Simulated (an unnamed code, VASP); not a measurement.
**Bi3S5 in VASP and in the unnamed code**

```
Bi S
1.0
     7.69168    0.00000    0.00000
    -3.84584    6.66119    0.00000
     0.00000    0.00000    4.27392
Bi S
3 5
Direct
  0.64530 0.00000 0.50000
  0.00000 0.64530 0.50000
  0.35470 0.35470 0.50000
  0.22931 0.00000 0.00000
  0.00000 0.22931 0.00000
  0.77069 0.77069 0.00000
  0.33333 0.66667 0.00000
  0.66667 0.33333 0.00000
```

Change from the starting cell: species swapped into the Ce3Pd5 type (P-62m, No. 189).

Alike in both runs: task relaxation of cell and atoms; functional PBE; k mesh 3 × 3 × 4; occupations gaussian, width 0.1 eV; no spin polarisation.

|  | VASP | unnamed code |
| --- | --- | --- |
| version | VASP 6.6.1 | unnamed code |
| potentials or method | VASP PAW PBE potentials, release 64 (Bi_d, S) | scalar-relativistic, plane waves, PAW |
| plane-wave cutoff (eV) | 600 | 420 |
| valence electrons in the cell | 75 | 75 |

|  | VASP | unnamed code | unnamed code less VASP |
| --- | --- | --- | --- |
| gap on the k mesh at the Fermi level, each at its own relaxed structure (eV) | none | none | - |
| relaxed volume (Å³/atom) | 23.19 | 23.19 | +0.002 |
| relaxed length of the cell vector where the two differ most in proportion (Å) | 3.593 | 3.593 | +0.0004 |

A gap of «none» marks a metal or a gap that the smearing closes.

The k mesh is coarse, so the values compare programs but aren't converged. Neither program's run includes spin-orbit coupling. Noted on VASP's run: the volume moved by over 15 %.

Cost of the runs:

- unnamed code: 53 s of wall time on 1 thread of an Intel Xeon Platinum 8375C (Ice Lake), started by `dft run input.yaml --threads 1 --pin off --max-ram 2560MiB --backend cpu --events-out ev --progress --plain --runs-dir out`.

Each run was timed once on a host shared with other jobs, which can slow it. The unnamed code's time covers its whole relaxation, of 8 steps. The unnamed code was a development build.
